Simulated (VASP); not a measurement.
# Hf2Si (I4/mcm) in VASP: further runs, part 2 of 2

VASP 6.6.1.

## Step 3: Single point, PBEsol

The input, INCAR:

```
PREC     = Accurate       # precision mode
ENCUT    = 520            # plane-wave cutoff, eV
EDIFF    = 1E-6           # SCF threshold, eV
ISMEAR   = -1             # smearing method
SIGMA    = 0.1            # smearing width, eV
LREAL    = False          # projectors in reciprocal space
LASPH    = True           # aspherical terms in the spheres
NELM     = 80             # most SCF steps
ALGO     = Fast           # electronic algorithm
ISIF     = 2              # what is computed and relaxed
LWAVE    = False          # write WAVECAR
LCHARG   = False          # write CHGCAR
GGA      = PS             # functional
NBANDS   = 33             # bands
```

The input, KPOINTS:

```
regular mesh
0
Gamma
  10 10 10
```

The input, POSCAR:

```
Hf2Si
1.0
   -3.2753522240      3.2753522240      2.5828233930
    3.2753522240     -3.2753522240      2.5828233930
    3.2753522240      3.2753522240     -2.5828233930
Hf Si
4 2
Direct
    0.8435136200      0.6564863800      0.5000000000
    0.3435136200      0.8435136200      0.1870272400
    0.1564863800      0.3435136200      0.5000000000
    0.6564863800      0.1564863800      0.8129727600
    0.7500000000      0.7500000000      0.0000000000
    0.2500000000      0.2500000000      0.0000000000
```

Potentials or basis: VASP PAW PBE potentials, release 64 (Hf_pv, Si).

The run is started by

```sh
$ cat potpaw_PBE.64/Hf_pv/POTCAR potpaw_PBE.64/Si/POTCAR > POTCAR
$ mpirun -np 1 vasp_std > vasp.out
```

OUTCAR:

```text
PREC = Accurate
   ENCUT = 520
   EDIFF = 1E-6
   ISMEAR = -1
   LREAL = False
   LASPH = True
   NELM = 80
   ISIF = 2
   GGA = PS

 ion  position               nearest neighbor table
   1  0.844  0.656  0.500-   6 2.79   5 2.79   5 2.79   6 2.79   3 2.90   3 3.11   3 3.11   4 3.30
                             2 3.30   4 3.30   2 3.30   4 3.50   2 3.50   2 3.50   4 3.50
   2  0.344  0.844  0.187-   5 2.79   6 2.79   6 2.79   5 2.79   4 2.90   4 3.11   4 3.11   1 3.30
                             3 3.30   3 3.30   1 3.30   1 3.50   3 3.50   1 3.50   3 3.50
   3  0.156  0.344  0.500-   5 2.79   6 2.79   6 2.79   5 2.79   1 2.90   1 3.11   1 3.11   4 3.30
                             2 3.30   4 3.30   2 3.30   4 3.50   2 3.50   4 3.50   2 3.50
[... 1081 lines left out ...]
  in kB      -26.7494320    -26.7494320    -22.8674687      0.0000000     -0.0000000      0.0000000
  external PRESSURE =     -25.4554442 kB  Pullay stress =       0.0000000 kB

 VOLUME and BASIS-vectors are now :
 -----------------------------------------------------------------------------
  energy-cutoff  :      520.00
  volume of cell :      110.83
      direct lattice vectors                 reciprocal lattice vectors
    -3.275352224  3.275352224  2.582823393     0.000000000  0.152655338  0.193586600
     3.275352224 -3.275352224  2.582823393     0.152655338  0.000000000  0.193586600
     3.275352224  3.275352224 -2.582823393     0.152655338  0.152655338  0.000000000

 POSITION                                       TOTAL-FORCE (eV/Angst)
 -----------------------------------------------------------------------------------
      1.02510      2.25026      2.58282         0.043223     -0.043223     -0.000000
      2.25026     -1.02510      2.58282        -0.043223     -0.043223      0.000000
      2.25026      1.02510      0.00000        -0.043223      0.043223     -0.000000
      1.02510      4.30045     -0.00000         0.043223      0.043223     -0.000000
      0.00000      0.00000      3.87424        -0.000000      0.000000     -0.000000
      0.00000      0.00000      1.29141         0.000000      0.000000     -0.000000
 -----------------------------------------------------------------------------------
    total drift:                               -0.000000      0.000000     -0.000000

  FREE ENERGIE OF THE ION-ELECTRON SYSTEM (eV)
  ---------------------------------------------------
  free  energy   TOTEN  =       -58.3216772528 eV

  energy  without entropy=      -58.2374558661  energy(sigma->0) =      -58.27956656
```

stdout:

```text
POSCAR found type information on POSCAR HfSi
 POSCAR found :  2 types and       6 ions
 scaLAPACK will be used
 -----------------------------------------------------------------------------
|                                                                             |
|                                                                             |
|     You enforced a specific xc type in the INCAR file but a different       |
|     I HOPE YOU KNOW WHAT YOU ARE DOING!                                     |
|                                                                             |
 -----------------------------------------------------------------------------

 LDA part: xc-table for (Slater+PW92), standard interpolation
 POSCAR, INCAR and KPOINTS ok, starting setup
 FFT: planning ... GRIDC
 FFT: planning ... GRID_SOFT
 FFT: planning ... GRID
 WAVECAR not read
 entering main loop
```

It took 14 min on 1 thread of Intel Xeon 8259CL, shared host; peak memory 0.45 GiB.

What came out:

| Quantity | Value |
| --- | --- |
| Free energy | -58.3217 eV |
| Pressure | -2.5 GPa |
| Largest force | 0.061 eV/Å |
| Band gap on the k mesh | zero (bands 24 and 25 overlap by 0.79 eV) |

Forces in eV/Å, atoms in the order of the input:
```
Hf   0.043 -0.043  0.000
Hf  -0.043 -0.043  0.000
Hf  -0.043  0.043  0.000
Hf   0.043  0.043  0.000
Si   0.000  0.000  0.000
Si   0.000  0.000  0.000
```

Caveat: the PAW data sets were made with another functional, which shifts forces and pressure a little; spin-orbit coupling is left out, which moves the levels of the heavy elements.

## Step 4: Single point, PBEsol

The input, INCAR:

```
SYSTEM = Hf2Si
PREC     = Accurate       ! precision mode
ENCUT    = 520            ! plane-wave cutoff, eV
EDIFF    = 1E-7           ! SCF threshold, eV
ISMEAR   = -1             ! smearing method
SIGMA    = 0.2            ! smearing width, eV
LREAL    = .FALSE.        ! projectors in reciprocal space
LASPH    = .TRUE.         ! aspherical terms in the spheres
NELM     = 80             ! most SCF steps
ALGO     = Fast           ! electronic algorithm
ISIF     = 2              ! what is computed and relaxed
LWAVE    = .FALSE.        ! write WAVECAR
LCHARG   = .FALSE.        ! write CHGCAR
GGA      = PS             ! functional
NBANDS   = 33             ! bands
```

The input, KPOINTS:

```
Automatic mesh
0
G
  10 10 10
  0 0 0
```

POSCAR is that of step 3.

Potentials or basis: VASP PAW PBE potentials, release 64 (Hf_pv, Si).

The run is started by

```sh
$ cat potpaw_PBE.64/Hf_pv/POTCAR potpaw_PBE.64/Si/POTCAR > POTCAR
$ mpirun -np 1 vasp_std > vasp.out
```

OUTCAR:

```text
SYSTEM = Hf2Si
   PREC = Accurate
   ENCUT = 520
   EDIFF = 1E-7
   ISMEAR = -1
   LREAL = .FALSE.
   LASPH = .TRUE.
   NELM = 80
   ISIF = 2
   GGA = PS

 ion  position               nearest neighbor table
   1  0.844  0.656  0.500-   6 2.79   5 2.79   5 2.79   6 2.79   3 2.90   3 3.11   3 3.11   4 3.30
                             2 3.30   4 3.30   2 3.30   4 3.50   2 3.50   2 3.50   4 3.50
   2  0.344  0.844  0.187-   5 2.79   6 2.79   6 2.79   5 2.79   4 2.90   4 3.11   4 3.11   1 3.30
                             3 3.30   3 3.30   1 3.30   1 3.50   3 3.50   1 3.50   3 3.50
[... 1082 lines left out ...]
  Total       -1.8504710     -1.8504710     -1.1556421      0.0000000     -0.0000000      0.0000000
  in kB      -26.7498988    -26.7498988    -16.7056437      0.0000000     -0.0000000      0.0000000
  external PRESSURE =     -23.4018138 kB  Pullay stress =       0.0000000 kB

 VOLUME and BASIS-vectors are now :
 -----------------------------------------------------------------------------
  energy-cutoff  :      520.00
  volume of cell :      110.83
      direct lattice vectors                 reciprocal lattice vectors
    -3.275352224  3.275352224  2.582823393     0.000000000  0.152655338  0.193586600
     3.275352224 -3.275352224  2.582823393     0.152655338  0.000000000  0.193586600
     3.275352224  3.275352224 -2.582823393     0.152655338  0.152655338  0.000000000

 POSITION                                       TOTAL-FORCE (eV/Angst)
 -----------------------------------------------------------------------------------
      1.02510      2.25026      2.58282         0.102873     -0.102873      0.000000
      2.25026     -1.02510      2.58282        -0.102873     -0.102873     -0.000000
      2.25026      1.02510      0.00000        -0.102873      0.102873      0.000000
      1.02510      4.30045     -0.00000         0.102873      0.102873     -0.000000
      0.00000      0.00000      3.87424        -0.000000      0.000000      0.000000
      0.00000      0.00000      1.29141        -0.000000      0.000000      0.000000
 -----------------------------------------------------------------------------------
    total drift:                               -0.000000      0.000000     -0.000000

  FREE ENERGIE OF THE ION-ELECTRON SYSTEM (eV)
  ---------------------------------------------------
  free  energy   TOTEN  =       -58.4636512753 eV

  energy  without entropy=      -58.0518350708  energy(sigma->0) =      -58.25774317
```

stdout:

```text
POSCAR found type information on POSCAR HfSi
 POSCAR found :  2 types and       6 ions
 scaLAPACK will be used
 -----------------------------------------------------------------------------
|                                                                             |
|                                                                             |
|     You enforced a specific xc type in the INCAR file but a different       |
|     I HOPE YOU KNOW WHAT YOU ARE DOING!                                     |
|                                                                             |
 -----------------------------------------------------------------------------

 LDA part: xc-table for (Slater+PW92), standard interpolation
 POSCAR, INCAR and KPOINTS ok, starting setup
 FFT: planning ... GRIDC
 FFT: planning ... GRID_SOFT
 FFT: planning ... GRID
 WAVECAR not read
 entering main loop
```

Wall time 15 min (1 thread of Intel Xeon 8259CL, shared host); peak memory 0.45 GiB.

What came out:

| Item | Value |
| --- | --- |
| Free energy | -58.4637 eV |
| Pressure | -2.3 GPa |
| Largest force | 0.145 eV/Å |
| Band gap on the k mesh | zero (bands 24 and 25 overlap by 0.79 eV) |

Forces in eV/Å, atoms in the order of the input:
```
Hf   0.103 -0.103  0.000
Hf  -0.103 -0.103  0.000
Hf  -0.103  0.103  0.000
Hf   0.103  0.103  0.000
Si   0.000  0.000  0.000
Si   0.000  0.000  0.000
```

Stress tensor (GPa, compression positive):
```
-2.67  0.00  0.00
 0.00 -2.67  0.00
 0.00  0.00 -1.67
```

Levels at points of the mesh, in eV from the Fermi level:
```tsv
k point	band 22	band 23	band 24	band 25	band 26	band 27
(0.00, 0.00, 0.00)	-1.34	-1.06	-0.96	1.95	2.00	2.02
(0.50, 0.00, 0.00)	-0.79	-0.58	-0.58	0.13	0.13	1.91
(0.50, 0.50, 0.00)	-1.14	-0.72	-0.50	1.24	1.29	1.60
(0.50, 0.50, 0.50)	-0.53	-0.06	0.27	0.31	0.31	1.27
```

Caveat: the PAW data sets were made with another functional, which shifts forces and pressure a little; spin-orbit coupling is left out, which moves the levels of the heavy elements.

## Step 5: Single point, PBEsol

The input, INCAR:

```
SYSTEM = Hf2Si
PREC = Accurate ; ENCUT = 520
EDIFF = 1E-6 ; ISMEAR = -1
SIGMA = 0.3 ; LREAL = .False.
LASPH = .True. ; NELM = 100
ALGO = Fast ; ISIF = 2
LWAVE = .False. ; LCHARG = .False.
GGA = PS ; NBANDS = 33
```

The input, KPOINTS:

```
regular mesh
0
Gamma
  10 10 10
  0 0 0
```

POSCAR is that of step 4.

Potentials or basis: VASP PAW PBE potentials, release 64 (Hf_pv, Si).

The run is started by

```sh
$ cat potpaw_PBE.64/Hf_pv/POTCAR potpaw_PBE.64/Si/POTCAR > POTCAR
$ mpirun -np 1 vasp_std > vasp.out
```

OUTCAR:

```text
SYSTEM = Hf2Si
   PREC = Accurate
   ENCUT = 520
   EDIFF = 1E-6
   ISMEAR = -1
   LREAL = .False.
   LASPH = .True.
   NELM = 100
   ISIF = 2
   GGA = PS

 ion  position               nearest neighbor table
   1  0.844  0.656  0.500-   6 2.79   5 2.79   5 2.79   6 2.79   3 2.90   3 3.11   3 3.11   4 3.30
                             2 3.30   4 3.30   2 3.30   4 3.50   2 3.50   2 3.50   4 3.50
   2  0.344  0.844  0.187-   5 2.79   6 2.79   6 2.79   5 2.79   4 2.90   4 3.11   4 3.11   1 3.30
                             3 3.30   3 3.30   1 3.30   1 3.50   3 3.50   1 3.50   3 3.50
   3  0.156  0.344  0.500-   5 2.79   6 2.79   6 2.79   5 2.79   1 2.90   1 3.11   1 3.11   4 3.30
                             2 3.30   4 3.30   2 3.30   4 3.50   2 3.50   4 3.50   2 3.50
   4  0.656  0.156  0.813-   5 2.79   6 2.79   6 2.79   5 2.79   2 2.90   2 3.11   2 3.11   1 3.30
                             3 3.30   3 3.30   1 3.30   1 3.50   3 3.50   1 3.50   3 3.50
   5  0.750  0.750  0.000-   6 2.58   6 2.58   2 2.79   4 2.79   4 2.79   2 2.79   1 2.79   1 2.79
                             3 2.79   3 2.79
   6  0.250  0.250  0.000-   5 2.58   5 2.58   2 2.79   4 2.79   4 2.79   2 2.79   3 2.79   1 2.79
                             1 2.79   3 2.79

  LATTYP: Found a body centered tetragonal cell.
 ALAT       =     6.5507044480
 C/A-ratio  =     0.7885635548

  Lattice vectors:

 A1 = (  -3.2753522240,   3.2753522240,   2.5828233930)
 A2 = (   3.2753522240,  -3.2753522240,   2.5828233930)
 A3 = (   3.2753522240,   3.2753522240,  -2.5828233930)

Analysis of symmetry for initial positions (statically):
=====================================================================
 Subroutine PRICEL returns:
 Original cell was already a primitive cell.

 Routine SETGRP: Setting up the symmetry group for a
 body centered tetragonal supercell.

 Subroutine GETGRP returns: Found 16 space group operations
 (whereof  8 operations were pure point group operations)
 out of a pool of 16 trial point group operations.

The static configuration has the point symmetry C_4h.
 The point group associated with its full space group is D_4h.

Analysis of symmetry for dynamics (positions and initial velocities):
[... 144 lines left out ...]
   LORBIT       =      0    0 simple, 1 ext, 2 COOP (PROOUT), +10 PAW based schemes
   GGA     = PS    functional components
   LHFCALC =     F    Hartree Fock is set to
   AEXX    =    0.0000 exact exchange contribution
   IVDW    =     0    specifies the selected vdW correction
   LEPSILON=     F    determine dielectric tensor
   LRPA    =     F    only Hartree local field effects (RPA)
 non-spin polarized calculation
 RMM-DIIS sequential band-by-band and
  energy-cutoff  :      520.00
  volume of cell :      110.83
 maximum number of plane-waves:      3018
   NGX = 19   NGY = 19   NGZ = 19

 number of electron      48.0000004 magnetization

 Free energy of the ion-electron system (eV)
  ---------------------------------------------------
  ext. energy  EPLUGINS =         0.00000000
  ---------------------------------------------------
  free energy    TOTEN  =       -58.74130999 eV

  energy without entropy =      -57.68654544  energy(sigma->0) =      -58.21392772

 E-fermi :   6.0972     XC(G=0): -11.6472

 val. band max:        6.0887494803   @ k =  -0.2000  -0.2000   0.2000
 cond. band min:       6.1010401432   @ k =  -0.2000  -0.4000   0.2000
 fundamental gap:      0.0122906629
 Fermi energy:         6.0971653466

 k-point     1 :       0.0000    0.0000    0.0000
  band No.  band energies     occupation
      1     -24.2739      2.00000
      2     -24.2666      2.00000
      3     -24.1464      2.00000
      4     -24.1464      2.00000
      5     -24.1094      2.00000
      6     -24.1094      2.00000
[... 853 lines left out ...]
     32      10.2473      0.00000
     33      10.3839      0.00000

 [... further k-points ...]

------------------------ aborting loop because EDIFF is reached ----------------------------------------

  FORCE on cell =-STRESS in cart. coord.  units (eV):
  Direction    XX          YY          ZZ          XY          YZ          ZX
  --------------------------------------------------------------------------------------
  -------------------------------------------------------------------------------------
  Total       -1.7097603     -1.7097603     -0.6032447      0.0000000      0.0000000      0.0000000
  in kB      -24.7158244    -24.7158244     -8.7203386      0.0000000      0.0000000      0.0000000
  external PRESSURE =     -19.3839958 kB  Pullay stress =       0.0000000 kB

 VOLUME and BASIS-vectors are now :
 -----------------------------------------------------------------------------
  energy-cutoff  :      520.00
  volume of cell :      110.83
      direct lattice vectors                 reciprocal lattice vectors
    -3.275352224  3.275352224  2.582823393     0.000000000  0.152655338  0.193586600
     3.275352224 -3.275352224  2.582823393     0.152655338  0.000000000  0.193586600
     3.275352224  3.275352224 -2.582823393     0.152655338  0.152655338  0.000000000

 POSITION                                       TOTAL-FORCE (eV/Angst)
 -----------------------------------------------------------------------------------
      1.02510      2.25026      2.58282         0.178157     -0.178157      0.000000
      2.25026     -1.02510      2.58282        -0.178157     -0.178157     -0.000000
      2.25026      1.02510      0.00000        -0.178157      0.178157      0.000000
      1.02510      4.30045     -0.00000         0.178157      0.178157     -0.000000
      0.00000      0.00000      3.87424        -0.000000     -0.000000      0.000000
      0.00000      0.00000      1.29141        -0.000000     -0.000000      0.000000
 -----------------------------------------------------------------------------------
    total drift:                               -0.000000      0.000000     -0.000000

  FREE ENERGIE OF THE ION-ELECTRON SYSTEM (eV)
  ---------------------------------------------------
  free  energy   TOTEN  =       -58.7413099896 eV

  energy  without entropy=      -57.6865454414  energy(sigma->0) =      -58.21392772
```

Wall time 12 min (1 thread of Intel Xeon 8259CL, shared host); peak memory 0.45 GiB.

Results:

```yaml
Free_energy: -58.7413 eV
Pressure: -1.9 GPa
Largest_force: 0.252 eV/Å
Band_gap_on_the_k_mesh: zero (bands 24 and 25 overlap by 0.79 eV)
```

Forces in eV/Å, atoms in the order of the input:
```
Hf   0.178 -0.178  0.000
Hf  -0.178 -0.178  0.000
Hf  -0.178  0.178  0.000
Hf   0.178  0.178  0.000
Si   0.000  0.000  0.000
Si   0.000  0.000  0.000
```

Stress tensor (GPa, compression positive):
```
-2.47  0.00  0.00
 0.00 -2.47  0.00
 0.00  0.00 -0.87
```

Caveat: so wide a smearing shifts energies and pressures; the PAW data sets were made with another functional, which shifts forces and pressure a little; spin-orbit coupling is left out, which moves the levels of the heavy elements.

## Step 6: Overview

| smearing | further INCAR settings | gap on the mesh (eV) | pressure (GPa) | largest force (eV/Å) |
| --- | --- | --- | --- | --- |
| fermi-dirac 0.01 eV | ALGO = Fast; EDIFF = 1e-06; NBANDS = 33 | none | -2.6 | 0.04 |
| fermi-dirac 0.1 eV | ALGO = Fast; EDIFF = 1e-06; NBANDS = 33 | none | -2.5 | 0.06 |
| fermi-dirac 0.2 eV | ALGO = Fast; EDIFF = 1e-07; NBANDS = 33 | none | -2.3 | 0.15 |
| fermi-dirac 0.3 eV | ALGO = Fast; EDIFF = 1e-06; NBANDS = 33 | none | -1.9 | 0.25 |

Alike in all rows: task single point; level PBEsol; potentials or basis VASP PAW PBE potentials, release 64 (Hf_pv, Si); no spin polarisation; cell as given; k mesh 10 × 10 × 10; cutoff (eV) 520.

Caveats: the PAW data sets were made with another functional, which shifts forces and pressure a little; spin-orbit coupling is left out, which moves the levels of the heavy elements; so wide a smearing shifts energies and pressures (at least some runs).

Absolute energies hang on the potentials; compare differences alone.

The gap in the log of VASP goes by the Fermi energy; the results here count the filled bands.